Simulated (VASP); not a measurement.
# H13O6F in VASP: further runs

Runs on H13O6F. Level: r2SCAN+D3(BJ). Tasks: single point.

Program: VASP 6.6.1. These are calculated values, not measurements. Logs are shortened: lines on timing, memory, paths and dates and some standing lists are left out, and cuts for length are marked.

### Step 1. The cell of the first run

The cell holds a disordered packing, 20 atoms: a = 5.981 Å, b = 5.981 Å, c = 5.981 Å, α = 90.00°, β = 90.00°, γ = 90.00°.

### Step 2. Single point, r2SCAN+D3(BJ)

File POSCAR:

```
H13O6F
1.0
    5.9814240000      0.0000000000      0.0000000000
    0.0000000000      5.9814240000      0.0000000000
    0.0000000000      0.0000000000      5.9814240000
O H F
6 13 1
Direct
    0.2358802854      0.0140769155      0.6015457189
    0.5442349514      0.6891837128      0.7032271914
   -0.0440530549      0.6701247061      0.9845481611
    0.4600576719      0.3666183838     -0.0091282611
    0.2796324086      0.9038148775      0.1697589069
    0.8350185508      1.1353818087      1.1206194378
    0.2790807005      0.1634894968      0.6283119204
    0.2273204508     -0.0110174433      0.4399119675
    0.4339936443      0.8072826805      0.6834492923
    0.5592313804      0.6162412161      0.5577267219
   -0.1337808522      0.7215673057      0.8472230024
   -0.0524289868      0.5103968553      0.9758378607
    0.4756392458      0.4206189028      0.1451828193
    0.4827612956      0.5022382630     -0.1038214312
    0.2923885683      1.0473091358      0.0917172901
    0.1957894976      0.8086870284      0.0672916683
    0.7045312287      1.1588210433      1.0210277686
    0.8342160663      0.9799673121      1.1510135379
    0.7484505362      0.2610916732      0.3169479375
    0.6627853167      0.3538956610      0.4294963875
```

File INCAR.step1:

```
SYSTEM = H13O6F
PREC = Accurate
ENCUT = 520
ISMEAR = -1
SIGMA = 0.05
LREAL = Auto
LASPH = .TRUE.
NELM = 100
NBANDS = 44
GGA = PE
ALGO = Normal
EDIFF = 1E-4
LWAVE = .TRUE.
LCHARG = .FALSE.
```

File INCAR.step2:

```
SYSTEM = H13O6F
PREC = Accurate
ENCUT = 520
EDIFF = 1E-6
ISMEAR = -1
SIGMA = 0.05
LREAL = Auto
LASPH = .TRUE.
NELM = 100
ALGO = Normal
ISIF = 2
LWAVE = .FALSE.
LCHARG = .FALSE.
METAGGA = R2SCAN
LMIXTAU = .TRUE.
IVDW = 12
VDW_S6 = 1.0
VDW_S8 = 0.78981345
VDW_A1 = 0.49484001
VDW_A2 = 5.73083694
NBANDS = 44
ISTART = 1
```

File KPOINTS:

```
regular mesh
0
G
  1 1 1
  0 0 0
```

Potentials or basis: VASP PAW PBE potentials, release 64 (O, H, F).

On the command line:

```sh
cat potpaw_PBE.64/O/POTCAR potpaw_PBE.64/H/POTCAR potpaw_PBE.64/F/POTCAR > POTCAR
cp INCAR.step1 INCAR
mpirun -np 1 vasp_gam > vasp.out
cp INCAR.step2 INCAR
mpirun -np 1 vasp_gam > vasp.out
```

OUTCAR:

```text
SYSTEM = H13O6F
   PREC = Accurate
   ENCUT = 520
   EDIFF = 1E-6
   ISMEAR = -1
   LREAL = Auto
   LASPH = .TRUE.
   NELM = 100
   ISIF = 2
   METAGGA = R2SCAN
   IVDW = 12
   ISTART = 1
 IVDW          = 12

 ion  position               nearest neighbor table
   1  0.236  0.014  0.602-   7 0.94   8 0.98
   2  0.544  0.689  0.703-   9 0.97  10 0.98
   3  0.956  0.670  0.985-  12 0.96  11 1.03
   4  0.460  0.367  0.991-  13 0.98  14 1.00
   5  0.280  0.904  0.170-  16 0.98  15 0.98
   6  0.835  0.135  0.121-  18 0.95  17 0.99
   7  0.279  0.163  0.628-   1 0.94
   8  0.227  0.989  0.440-   1 0.98
   9  0.434  0.807  0.683-   2 0.97
  10  0.559  0.616  0.558-   2 0.98
  11  0.866  0.722  0.847-   3 1.03
  12  0.948  0.510  0.976-   3 0.96
  13  0.476  0.421  0.145-   4 0.98
  14  0.483  0.502  0.896-   4 1.00
  15  0.292  0.047  0.092-   5 0.98
  16  0.196  0.809  0.067-   5 0.98
  17  0.705  0.159  0.021-   6 0.99
  18  0.834  0.980  0.151-   6 0.95
  19  0.748  0.261  0.317-  20 1.01
  20  0.663  0.354  0.429-  19 1.01

  LATTYP: Found a simple cubic cell.
 ALAT       =     5.9814240000

  Lattice vectors:

 A1 = (   5.9814240000,   0.0000000000,   0.0000000000)
 A2 = (   0.0000000000,   5.9814240000,   0.0000000000)
 A3 = (   0.0000000000,   0.0000000000,   5.9814240000)

Analysis of symmetry for initial positions (statically):
=====================================================================
 Subroutine PRICEL returns:
 Original cell was already a primitive cell.

 Routine SETGRP: Setting up the symmetry group for a
 simple cubic supercell.

 Subroutine GETGRP returns: Found  1 space group operations
 (whereof  1 operations were pure point group operations)
 out of a pool of 48 trial point group operations.

The static configuration has the point symmetry C_1 .

Analysis of symmetry for dynamics (positions and initial velocities):
=====================================================================
 Subroutine PRICEL returns:
 Original cell was already a primitive cell.

 Routine SETGRP: Setting up the symmetry group for a
 simple cubic supercell.

 Subroutine GETGRP returns: Found  1 space group operations
 (whereof  1 operations were pure point group operations)
 out of a pool of 48 trial point group operations.

The dynamic configuration has the point symmetry C_1 .

 Subroutine INISYM returns: Found  1 space group operations
 (whereof  1 operations are pure point group operations),
 and found     1 'primitive' translations

----------------------------------------------------------------------------------------

                                     Primitive cell

  volume of cell :     214.0000

  direct lattice vectors                    reciprocal lattice vectors
     5.981424000  0.000000000  0.000000000     0.167184269  0.000000000  0.000000000
     0.000000000  5.981424000  0.000000000     0.000000000  0.167184269  0.000000000
     0.000000000  0.000000000  5.981424000     0.000000000  0.000000000  0.167184269

  length of vectors
     5.981424000  5.981424000  5.981424000     0.167184269  0.167184269  0.167184269

  position of ions in fractional coordinates (direct lattice)
     0.235880285  0.014076915  0.601545719
     0.544234951  0.689183713  0.703227191
     0.955946945  0.670124706  0.984548161
     0.460057672  0.366618384  0.990871739
     0.279632409  0.903814877  0.169758907
     0.835018551  0.135381809  0.120619438
[... 12 lines left out ...]
     0.748450536  0.261091673  0.316947937
     0.662785317  0.353895661  0.429496388

  ion indices of the primitive-cell ions
   primitive index   ion index
                 1           1
                 2           2
                 3           3
                 4           4
                 5           5
                 6           6
[... 12 lines left out ...]
                19          19
                20          20

----------------------------------------------------------------------------------------

 KPOINTS: regular mesh

Automatic generation of k-mesh.
 Grid dimensions read from file:
 generate k-points for:    1    1    1

 Generating k-lattice:

  Cartesian coordinates                     Fractional coordinates (reciprocal lattice)
     0.167184269  0.000000000  0.000000000     1.000000000  0.000000000  0.000000000
     0.000000000  0.167184269  0.000000000     0.000000000  1.000000000  0.000000000
     0.000000000  0.000000000  0.167184269     0.000000000  0.000000000  1.000000000

  Length of vectors
     0.167184269  0.167184269  0.167184269

  Shift w.r.t. Gamma in fractional coordinates (k-lattice)
     0.000000000  0.000000000  0.000000000

 Subroutine IBZKPT returns following result:
 ===========================================

 Found      1 irreducible k-points:

 Following reciprocal coordinates:
            Coordinates               Weight
  0.000000  0.000000  0.000000      1.000000
   k-points           NKPTS =      1   k-points in BZ     NKDIM =      1   number of bands    NBANDS=     44
   number of dos      NEDOS =    301   number of ions     NIONS =     20
   total plane-waves  NPLWV = 110592
   dimension x,y,z NGX =    48 NGY =   48 NGZ =   48
   dimension x,y,z NGXF=    96 NGYF=   96 NGZF=   96
   ions per type =               6  13   1
   NGX,Y,Z   is equivalent  to a cutoff of  13.34, 13.34, 13.34 a.u.
   NGXF,Y,Z  is equivalent  to a cutoff of  26.68, 26.68, 26.68 a.u.
 SYSTEM =  H13O6F
   PREC   = accura    normal or accurate (medium, high low for compatibility)
   ISTART =      1    job   : 0-new  1-cont  2-samecut
   ICHARG =      0    charge: 1-file 2-atom 10-const
   ISPIN  =      1    spin polarized calculation?
   LNONCOLLINEAR =      F non collinear calculations
   LSORBIT =      F    spin-orbit coupling
   LASPH  =      T    aspherical Exc in radial PAW
   ENCUT  =  520.0 eV  38.22 Ry    6.18 a.u.  11.12 11.12 11.12*2*pi/ulx,y,z
   NELM   =    100;   NELMIN=  2; NELMDL=  0     # of ELM steps
   EDIFF  = 0.1E-05   stopping-criterion for ELM
   LREAL  =      T    real-space projection
   EDIFFG = 0.1E-04   stopping-criterion for IOM
   NSW    =      0    number of steps for IOM
   IBRION =     -1    ionic relax: 0-MD 1-quasi-New 2-CG
   NFREE  =      0    steps in history (QN), initial steepest desc. (CG)
   ISIF   =      2    stress and relaxation
   ISYM   =      2    0-nonsym 1-usesym 2-fastsym
   POTIM  = 0.5000    time-step for ionic-motion
   TEBEG  =    0.0;   TEEND  =   0.0 temperature during run
   PSTRESS=    0.0 pullay stress
   NELECT =      56.0000    total number of electrons
   NUPDOWN=      -1.0000    fix difference up-down
   EMIN   =  10.00;   EMAX   =-10.00  energy-range for DOS
   EFERMI =   0.00;   METHOD = LEGACY
   ISMEAR =    -1;   SIGMA  =   0.05  broadening in eV -4-tet -1-fermi 0-gaus
   EFERMI_NEDOS =   21; number of points for ismear=-14 and -15
   IALGO  =     38    algorithm
   IMIX   =      4    mixing-type and parameters
     AMIX     =   0.40;   BMIX     =  1.00
     AMIX_MAG =   1.60;   BMIX_MAG =  1.00
  volume/ion in A,a.u.               =      10.70        72.21
  Fermi-wavevector in a.u.,A,eV,Ry     =   1.047128  1.978784 14.918463  1.096476
  Thomas-Fermi vector in A             =   2.181995
   LORBIT       =      0    0 simple, 1 ext, 2 COOP (PROOUT), +10 PAW based schemes
   METAGGA = R2SCAN    functional components
   LHFCALC =     F    Hartree Fock is set to
   AEXX    =    0.0000 exact exchange contribution
   IVDW    =    12    specifies the selected vdW correction
   LEPSILON=     F    determine dielectric tensor
   LRPA    =     F    only Hartree local field effects (RPA)
 non-spin polarized calculation
  energy-cutoff  :      520.00
  volume of cell :      214.00
 maximum number of plane-waves:      2872
 NGX is ok and might be reduce to    48

 number of electron      55.9999999 magnetization

 Free energy of the ion-electron system (eV)
  ---------------------------------------------------
  ext. energy  EPLUGINS =         0.00000000
  ---------------------------------------------------
  free energy    TOTEN  =      -104.26625112 eV

  energy without entropy =     -104.26625112  energy(sigma->0) =     -104.26625112

 E-fermi :  -3.1804     XC(G=0):  -6.8278

 val. band max:       -4.4413211319   @ k =   0.0000   0.0000   0.0000
 cond. band min:       1.0271721855   @ k =   0.0000   0.0000   0.0000
 fundamental gap:      5.4684933174
 Fermi energy:        -3.1803582916

 k-point     1 :       0.0000    0.0000    0.0000
  band No.  band energies     occupation
      1     -27.7876      2.00000
      2     -24.7401      2.00000
      3     -24.0458      2.00000
      4     -23.8121      2.00000
      5     -23.5750      2.00000
      6     -23.3243      2.00000
[... 32 lines left out ...]
     39       7.8574      0.00000
     40       8.0622      0.00000
 [bands above 40 left out]

------------------------ aborting loop because EDIFF is reached ----------------------------------------

 Edisp (eV)   -0.30470

 E8    (eV) :    -0.0434

  FORCE on cell =-STRESS in cart. coord.  units (eV):
  Direction    XX          YY          ZZ          XY          YZ          ZX
  --------------------------------------------------------------------------------------
  -------------------------------------------------------------------------------------
  Total      -1.71984     0.37511    -2.99482     0.54019     0.00938    -0.69206
  in kB     -12.87613     2.80836   -22.42167     4.04430     0.07021    -5.18130
  external pressure =      -10.83 kB  Pullay stress =        0.00 kB

 VOLUME and BASIS-vectors are now :
 -----------------------------------------------------------------------------
  energy-cutoff  :      520.00
  volume of cell :      214.00
      direct lattice vectors                 reciprocal lattice vectors
     5.981424000  0.000000000  0.000000000     0.167184269  0.000000000  0.000000000
     0.000000000  5.981424000  0.000000000     0.000000000  0.167184269  0.000000000
     0.000000000  0.000000000  5.981424000     0.000000000  0.000000000  0.167184269

 POSITION                                       TOTAL-FORCE (eV/Angst)
 -----------------------------------------------------------------------------------
      1.41090      0.08420      3.59810        -0.448858     -1.038329      0.080977
      3.25530      4.12230      4.20630         0.398156     -0.276899     -0.291229
      5.71792      4.00830      5.88900        -1.291304      1.018595     -2.053665
      2.75180      2.19290      5.92682         0.026293      0.225630      0.700439
      1.67260      5.40610      1.01540         0.581640      0.608074     -0.295494
      4.99460      0.80978      0.72148        -0.878373      1.235066     -0.287153
[... 12 lines left out ...]
      4.47680      1.56170      1.89580        -0.253341      0.177285      0.146255
      3.96440      2.11680      2.56900         0.311587     -0.346680     -0.429651
 -----------------------------------------------------------------------------------
    total drift:                               -0.000863      0.000462     -0.009193

  FREE ENERGIE OF THE ION-ELECTRON SYSTEM (eV)
  ---------------------------------------------------
  free  energy   TOTEN  =      -104.5709545355 eV

  energy  without entropy=     -104.5709545355  energy(sigma->0) =     -104.57095454
```

Run time: 70 s. Hardware: 1 thread of Intel Xeon 8481C, shared host; peak memory 0.33 GiB.

What came out:

- Free energy: -104.5710 eV
- Pressure: -1.1 GPa
- Largest force: 2.631 eV/Å
- Dispersion energy per atom: -0.015 eV

Forces on the atoms (eV/Å):
```
O   -0.449 -1.038  0.081
O    0.398 -0.277 -0.291
O   -1.291  1.019 -2.054
O    0.026  0.226  0.700
O    0.582  0.608 -0.295
O   -0.878  1.235 -0.287
H    0.356  0.999  0.098
H    0.145  0.016  0.030
H   -0.368  0.549 -0.176
H    0.115  0.073  0.479
H    1.007 -0.703  1.742
H    0.061 -0.465  0.085
H   -0.075 -0.248 -0.630
H   -0.032 -0.347 -0.104
H    0.036 -0.420  0.173
H   -0.362 -0.083  0.156
H    0.328  0.327  0.331
H    0.343 -1.302  0.246
H   -0.253  0.177  0.146
F    0.312 -0.347 -0.430
```

Stress tensor (GPa, compression positive):
```
-1.29  0.40 -0.52
 0.40  0.28  0.01
-0.52  0.01 -2.24
```

Levels at points of the mesh, in eV from the Fermi level:
```
           k point  band 24  band 25  band 26  band 27  band 28  band 29  band 30  band 31  band 32  band 33
(0.00, 0.00, 0.00)    -2.08    -1.76    -1.53    -1.42    -1.26     4.21     7.79     8.04     8.38     8.64
```

Caveat: the k points lie up to 1.05 Å⁻¹ apart, too coarse for converged energies, forces and pressures; the PAW data sets were made with another functional, which shifts forces and pressure a little.

[end of part 1 of 2]
